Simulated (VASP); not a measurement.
A run of VASP 6.6.1 is set up as follows.

Contents of INCAR:

```
PREC     = Accurate       # precision mode
ENCUT    = 600            # plane-wave cutoff, eV
EDIFF    = 1E-6           # SCF threshold, eV
ISMEAR   = 0              # smearing method
SIGMA    = 0.1            # smearing width, eV
LREAL    = F              # projectors in reciprocal space
LASPH    = T              # aspherical terms in the spheres
NELM     = 120            # most SCF steps
ALGO     = Normal         # electronic algorithm
ISIF     = 2              # what is computed and relaxed
LWAVE    = F              # write WAVECAR
LCHARG   = F              # write CHGCAR
GGA      = CA             # functional
NBANDS   = 17             # bands
GGA_COMPAT= F
```

Contents of KPOINTS:

```
regular mesh
0
Gamma
  6 6 6
```

POSCAR

```
TiOs
1.0
    3.0398291425      0.0000000000      0.0000000000
    0.0000000000      3.0398291425      0.0000000000
    0.0000000000      0.0000000000      3.0398291425
Ti Os
1 1
Direct
    0.5000000000      0.5000000000      0.5000000000
    0.0000000000      0.0000000000      0.0000000000
```

Potentials or basis: VASP PAW LDA potentials, release 64 (Ti_sv, Os).

Run with:

```bash
$ cat potpaw_LDA.64/Ti_sv/POTCAR potpaw_LDA.64/Os/POTCAR > POTCAR
$ mpirun -np 1 vasp_std > vasp.out
```

(1) Estimate the pressure.

(2) Predict the band gap on the k mesh.

## Answers

(1) 0.6 GPa.

(2) zero (bands 10 and 11 overlap by 1.26 eV).

Caveat: spin-orbit coupling is left out, which moves the levels of the heavy elements.

Run time: the LDA single point behind this (2 atoms in its input) needed 8.7 s of wall time on one MPI rank of Intel Xeon 8481C. The host was shared, so the time is rough.
